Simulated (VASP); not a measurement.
Be7Te:

```
Be Te
1.0
     3.96000    0.00000    0.00000
    -1.98000    3.42946    0.00000
     0.00000    0.00000   13.20000
Be Te
14 2
Direct
  0.00000 0.33330 0.20500
  0.33333 0.66667 0.33700
  0.66670 0.66670 0.20500
  0.33330 0.00000 0.20500
  0.66670 0.00000 0.79500
  0.66667 0.33333 0.66300
  0.00000 0.66670 0.79500
  0.33330 0.33330 0.79500
  0.33330 0.00000 0.93200
  0.00000 0.66670 0.06800
  0.33330 0.33330 0.06800
  0.00000 0.33330 0.93200
  0.66670 0.00000 0.06800
  0.66670 0.66670 0.93200
  0.00000 0.00000 0.60800
  0.00000 0.00000 0.39200
```

* Program: VASP 6.6.1
* Task: relaxation of cell and atoms
* Functional: PBE
* Potentials or basis: VASP PAW PBE potentials, release 64 (Be, Te)
* Cutoff: 600 eV
* k mesh: 5 × 5 × 2
* Occupations: gaussian, width 0.2 eV
* Spin: no spin polarisation

At the start: pressure 2.1 GPa; volume 11.20 Å³/atom.

**Question.** How do energy, volume and symmetry change on relaxing?

**Answer.** Over 9 steps the energy falls by 61.5 meV/atom and the volume is 11.61 Å³/atom (+3.6 %); space group P-3 (No. 147, to 0.1 Å) before and after.

Step by step:
```tsv
step	energy change (eV)	largest force (eV/Å)	pressure (GPa)	volume (Å³)
1	0.0000	0.6344	2.12	179.26
2	-0.5399	0.4630	0.23	182.98
3	-0.6581	0.6358	-0.70	185.99
4	-0.6598	0.6147	-0.67	185.67
5	-0.7670	0.4469	-0.29	184.87
6	-0.8556	0.7107	0.71	183.17
7	-0.9366	0.4615	0.21	184.50
8	-0.9576	0.3495	-0.15	185.86
9	-0.9833	0.0723	0.35	185.79
```

Final structure:
```cif
data_structure
_symmetry_space_group_name_H-M 'P 1'
_symmetry_Int_Tables_number 1
_cell_length_a 3.8736
_cell_length_b 3.8736
_cell_length_c 14.2975
_cell_angle_alpha 90.000
_cell_angle_beta 90.000
_cell_angle_gamma 120.000
_cell_volume 185.79
loop_
_atom_site_label
_atom_site_type_symbol
_atom_site_fract_x
_atom_site_fract_y
_atom_site_fract_z
_atom_site_occupancy
Be1 Be 0.00378 0.33926 0.18982 1
Be2 Be 0.33333 0.66667 0.32317 1
Be3 Be 0.66074 0.66452 0.18982 1
Be4 Be 0.33548 0.99622 0.18982 1
Be5 Be 0.66452 0.00378 0.81018 1
Be6 Be 0.66667 0.33333 0.67683 1
Be7 Be 0.99622 0.66074 0.81018 1
Be8 Be 0.33926 0.33548 0.81018 1
Be9 Be 0.33407 0.00075 0.93743 1
Be10 Be 0.00075 0.66668 0.06257 1
Be11 Be 0.33332 0.33407 0.06257 1
Be12 Be 0.99925 0.33332 0.93743 1
Be13 Be 0.66593 0.99925 0.06257 1
Be14 Be 0.66668 0.66593 0.93743 1
Te1 Te 0.00000 0.00000 0.61009 1
Te2 Te 0.00000 0.00000 0.38991 1
```

Caveat: the k points lie up to 0.37 Å⁻¹ apart in the final cell; the relaxation stopped at a loose force limit of 0.08 eV/Å, so its end isn't a converged minimum.

Run time: the PBE cell relaxation behind this (16 atoms in its input) took 5.5 min of wall time on one MPI rank of Intel Xeon Platinum 8488C (Sapphire Rapids). Launch command: `mpirun -np 1 vasp_std > vasp.out`. The host was shared, so the time is rough.
